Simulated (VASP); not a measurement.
# Hf (P6_3/mmc) in VASP: notebook, part 2 of 2

VASP 6.6.1.

### Step 3. Single point, LDA (21.37 Å³/atom)

This run uses another cell than the first one, of 21.37 Å³/atom.

Contents of INCAR:

```
SYSTEM = Hf
ALGO = Normal ; EDIFF = 1E-6
ENCUT = 500 ; GGA = CA
GGA_COMPAT = .FALSE. ; ISIF = 2
ISMEAR = -1 ; LASPH = .TRUE.
LCHARG = .FALSE. ; LREAL = .FALSE.
LWAVE = .FALSE. ; NBANDS = 17
NELM = 120 ; PREC = Accurate
SIGMA = 0.05
```

Contents of KPOINTS:

```
k-points
0
G
  12 12 7
  0 0 0
```

Contents of POSCAR:

```
Hf
1.0
    3.1492390096      0.0000000000      0.0000000000
   -1.5746195048      2.7273209849      0.0000000000
    0.0000000000      0.0000000000      4.9768570432
Hf
2
Direct
    0.3333333333      0.6666666667      0.2500000000
    0.6666666667      0.3333333333      0.7500000000
```

Potentials or basis: VASP PAW LDA potentials, release 64 (Hf_pv).

On the command line:

```bash
cat potpaw_LDA.64/Hf_pv/POTCAR > POTCAR
mpirun -np 1 vasp_std > vasp.out
```

OUTCAR:

```text
SYSTEM = Hf
   EDIFF = 1E-6
   ENCUT = 500
   GGA = CA
   ISIF = 2
   ISMEAR = -1
   LASPH = .TRUE.
   LREAL = .FALSE.
   NELM = 120
   PREC = Accurate

 ion  position               nearest neighbor table
   1  0.333  0.667  0.250-   2 3.08   2 3.08   2 3.08   2 3.08   2 3.08   2 3.08
   2  0.667  0.333  0.750-   1 3.08   1 3.08   1 3.08   1 3.08   1 3.08   1 3.08

  LATTYP: Found a hexagonal cell.
 ALAT       =     3.1492390096
 C/A-ratio  =     1.5803364013

  Lattice vectors:

 A1 = (   3.1492390096,   0.0000000000,   0.0000000000)
 A2 = (  -1.5746195048,   2.7273209849,   0.0000000000)
 A3 = (   0.0000000000,   0.0000000000,   4.9768570432)

Analysis of symmetry for initial positions (statically):
=====================================================================
 Subroutine PRICEL returns:
 Original cell was already a primitive cell.

 Routine SETGRP: Setting up the symmetry group for a
 hexagonal supercell.

 Subroutine GETGRP returns: Found 24 space group operations
 (whereof 12 operations were pure point group operations)
 out of a pool of 24 trial point group operations.

The static configuration has the point symmetry D_3d.
 The point group associated with its full space group is D_6h.

Analysis of symmetry for dynamics (positions and initial velocities):
=====================================================================
 Subroutine PRICEL returns:
 Original cell was already a primitive cell.

 Routine SETGRP: Setting up the symmetry group for a
 hexagonal supercell.

 Subroutine GETGRP returns: Found 24 space group operations
 (whereof 12 operations were pure point group operations)
 out of a pool of 24 trial point group operations.

The dynamic configuration has the point symmetry D_3d.
 The point group associated with its full space group is D_6h.

 Subroutine INISYM returns: Found 24 space group operations
 (whereof 12 operations are pure point group operations),
 and found     1 'primitive' translations

[... 110 lines left out ...]
   EFERMI_NEDOS =   21; number of points for ismear=-14 and -15
   IALGO  =     38    algorithm
   IMIX   =      4    mixing-type and parameters
     AMIX     =   0.40;   BMIX     =  1.00
     AMIX_MAG =   1.60;   BMIX_MAG =  1.00
  volume/ion in A,a.u.               =      21.37       144.23
  Fermi-wavevector in a.u.,A,eV,Ry     =   1.270923  2.401696 21.976737  1.615245
  Thomas-Fermi vector in A             =   2.403884
   LORBIT       =      0    0 simple, 1 ext, 2 COOP (PROOUT), +10 PAW based schemes
   GGA     = CA    functional components
   LHFCALC =     F    Hartree Fock is set to
   AEXX    =    0.0000 exact exchange contribution
   IVDW    =     0    specifies the selected vdW correction
   LEPSILON=     F    determine dielectric tensor
   LRPA    =     F    only Hartree local field effects (RPA)
 non-spin polarized calculation
  energy-cutoff  :      500.00
  volume of cell :       42.75
 maximum number of plane-waves:      1100
 NGX is ok and might be reduce to    24

 number of electron      19.9999995 magnetization

 Free energy of the ion-electron system (eV)
  ---------------------------------------------------
  ext. energy  EPLUGINS =         0.00000000
  ---------------------------------------------------
  free energy    TOTEN  =       -21.38525542 eV

  energy without entropy =      -21.37062579  energy(sigma->0) =      -21.37794061

 E-fermi :   5.1198     XC(G=0): -11.6805

 val. band max:        5.1153799316   @ k =   0.3333   0.2500   0.4286
 cond. band min:       5.1310716671   @ k =   0.0000   0.0000   0.4286
 fundamental gap:      0.0156917355
 Fermi energy:         5.1198100625

 k-point     1 :       0.0000    0.0000    0.0000
  band No.  band energies     occupation
      1     -25.8005      2.00000
      2     -24.9231      2.00000
      3     -24.9231      2.00000
      4     -24.7713      2.00000
      5     -24.7713      2.00000
      6     -24.7674      2.00000
[... 457 lines left out ...]
      4     -25.0711      2.00000
      5     -24.9171      2.00000
      6     -24.8598      2.00000
[... 9 lines left out ...]
     16       9.7398      0.00000
     17      11.5256      0.00000

 [... further k-points ...]

------------------------ aborting loop because EDIFF is reached ----------------------------------------

  FORCE on cell =-STRESS in cart. coord.  units (eV):
  Direction    XX          YY          ZZ          XY          YZ          ZX
  --------------------------------------------------------------------------------------
  -------------------------------------------------------------------------------------
  Total       -0.7755233     -0.7755233     -0.7427609      0.0000000     -0.0000000      0.0000000
  in kB      -29.0675487    -29.0675487    -27.8395714      0.0000000     -0.0000000      0.0000000
  external PRESSURE =     -28.6582230 kB  Pullay stress =       0.0000000 kB

 VOLUME and BASIS-vectors are now :
 -----------------------------------------------------------------------------
  energy-cutoff  :      500.00
  volume of cell :       42.75
      direct lattice vectors                 reciprocal lattice vectors
     3.149239010  0.000000000  0.000000000     0.317537029  0.183330089  0.000000000
    -1.574619505  2.727320985  0.000000000     0.000000000  0.366660179  0.000000000
     0.000000000  0.000000000  4.976857043     0.000000000  0.000000000  0.200930023

 POSITION                                       TOTAL-FORCE (eV/Angst)
 -----------------------------------------------------------------------------------
     -0.00000      1.81821      1.24421        -0.000000      0.000000      0.000000
      1.57462      0.90911      3.73264         0.000000     -0.000000      0.000000
 -----------------------------------------------------------------------------------
    total drift:                               -0.000000      0.000000     -0.000000

  FREE ENERGIE OF THE ION-ELECTRON SYSTEM (eV)
  ---------------------------------------------------
  free  energy   TOTEN  =       -21.3852554235 eV

  energy  without entropy=      -21.3706257889  energy(sigma->0) =      -21.37794061
```

OSZICAR:

```text
N       E                     dE             d eps       ncg     rms          rms(c)
DAV:   1     0.485707823092E+02    0.48571E+02   -0.11196E+04  2600   0.109E+03
DAV:   2    -0.202705114760E+02   -0.68841E+02   -0.66945E+02  3341   0.246E+02
DAV:   3    -0.221040550006E+02   -0.18335E+01   -0.18167E+01  3340   0.268E+01
DAV:   4    -0.221183560792E+02   -0.14301E-01   -0.14290E-01  3259   0.280E+00
DAV:   5    -0.221184878036E+02   -0.13172E-03   -0.13171E-03  3344   0.243E-01    0.671E+01
DAV:   6    -0.215827307646E+02    0.53576E+00   -0.46473E-01  3132   0.425E+00    0.395E+01
DAV:   7    -0.213943580516E+02    0.18837E+00   -0.73651E-01  3116   0.514E+00    0.186E+00
DAV:   8    -0.213851782014E+02    0.91799E-02   -0.44646E-02  3018   0.140E+00    0.338E-01
DAV:   9    -0.213852629588E+02   -0.84757E-04   -0.10107E-03  3558   0.221E-01    0.172E-01
DAV:  10    -0.213852588874E+02    0.40714E-05   -0.49011E-05  3034   0.477E-02    0.200E-01
DAV:  11    -0.213852554588E+02    0.34286E-05   -0.47421E-06  3246   0.137E-02    0.120E-02
DAV:  12    -0.213852554235E+02    0.35329E-07   -0.36483E-07  1682   0.421E-03
   1 F= -.21385255E+02 E0= -.21377941E+02  d E =-.146296E-01
```

It took 26 s on 1 thread of Intel Xeon 8481C, shared host; peak memory 0.17 GiB.

Results:

```
Free energy            : -21.3853 eV
Pressure               : -2.9 GPa
Band gap on the k mesh : zero (bands 10 and 11 overlap by 1.39 eV)
```

Levels at points of the mesh, in eV from the Fermi level:
| k point | band 8 | band 9 | band 10 | band 11 | band 12 | band 13 |
| --- | --- | --- | --- | --- | --- | --- |
| (0.00, 0.00, 0.00) | -3.85 | 0.98 | 1.11 | 1.11 | 1.42 | 1.98 |
| (0.50, 0.00, 0.00) | -2.93 | -2.38 | -0.63 | 0.69 | 0.93 | 1.74 |

Caveat: spin-orbit coupling is left out, which moves the levels of the heavy elements.
